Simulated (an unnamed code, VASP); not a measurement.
**MnW: VASP beside the unnamed code**

```xyz
2
Lattice="-1.7730 -1.7730 -3.7453 -1.7730 -3.7453 -1.7730 -3.7453 -1.7730 -1.7730" Properties=species:S:1:pos:R:3 pbc="T T T"
Mn    0.0000    0.0000    0.0000
W    -3.6456   -3.6456   -3.6456
```

Alike in both runs: task single point; functional PBE; k mesh 18 × 18 × 18; occupations gaussian, width 0.1 eV; collinear spin.

|  | VASP | unnamed code |
| --- | --- | --- |
| version | VASP 6.6.1 | unnamed code |
| potentials or method | VASP PAW PBE potentials, release 64 (Mn_pv, W_sv) | scalar-relativistic, plane waves, PAW |
| plane-wave cutoff (eV) | 520 | 420 |
| valence electrons in the cell | 27 | 29 |

|  | VASP | unnamed code | unnamed code less VASP |
| --- | --- | --- | --- |
| gap on the k mesh at the Fermi level (eV) | none | none | - |
| pressure (GPa) | 0.5 | 0.0 | -0.50 |
| net moment per atom (μB) | 0.75 | 0.74 | -0.010 |
| size of the moment on the site where the two differ most (μB) | 0.15 | 0.12 | -0.033 |

Site moments also hang on the region over which each program counts them. A gap of «none» marks a metal or a gap that the smearing closes. VASP's potentials hold 27 valence electrons a cell and the unnamed code's 29, so a difference there can come from the potentials and not from the codes.

Spin-orbit coupling is off throughout.

Run times:

|  | VASP | unnamed code |
| --- | --- | --- |
| wall time | not given | 167 s |
| run on | 1 core | 1 thread |
| processor | Intel Xeon 6975P-C (Granite Rapids) | Intel Xeon at 2.5 GHz (Skylake/Cascade Lake) |
| launch command | `mpirun -np 1 vasp_std > vasp.out` | `dft run input.yaml --threads 1 --pin off --max-ram 2560MiB --backend cpu --events-out ev --progress --plain --runs-dir out` |

Each time is that of a single run on a shared host, so it is rough. A time includes anything else that the run computed. The unnamed code was a development build. These times show the scale of the cost.
